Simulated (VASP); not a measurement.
# CsH: single point with r2SCAN

Crystal: CsH.

```
Cs H
1.0
     3.79932    0.00000    0.00000
     0.00000    3.79932    0.00000
     0.00000    0.00000    3.79932
Cs H
1 1
Direct
  0.00000 0.00000 0.00000
  0.50000 0.50000 0.50000
```

- Program: VASP 6.6.1
- Task: single point
- Functional: r2SCAN
- Potentials or basis: VASP PAW PBE potentials, release 64 (Cs_sv, H)
- Cutoff: 550 eV
- k mesh: 6 × 6 × 6
- Occupations: gaussian, width 0.01 eV
- Spin: no spin polarisation

```
Pressure               : 0.2 GPa
Band gap on the k mesh : 3.14 eV
```

Levels at points of the mesh, in eV from the valence-band top:
```csv
k point,band 2,band 3,band 4,band 5,band 6,band 7,band 8,band 9
"(0.00, 0.00, 0.00)",-8.13,-8.13,-8.13,-1.91,3.81,3.81,8.11,10.07
"(0.50, 0.00, 0.00)",-9.71,-7.97,-7.97,-0.23,3.25,4.61,6.64,6.64
"(0.50, 0.50, 0.00)",-9.38,-9.38,-7.83,-1.25,5.04,6.91,7.51,7.51
"(0.50, 0.50, 0.50)",-9.15,-9.15,-9.15,0.00,3.14,3.14,3.14,12.39
```

It took 49 s on 1 thread of Intel Xeon 8481C (shared host), peak memory 0.17 GiB.

Caveat: the PAW data sets were made with another functional, which shifts forces and pressure a little; spin-orbit coupling is left out, which moves the levels of the heavy elements. A k mesh can miss the band edges.
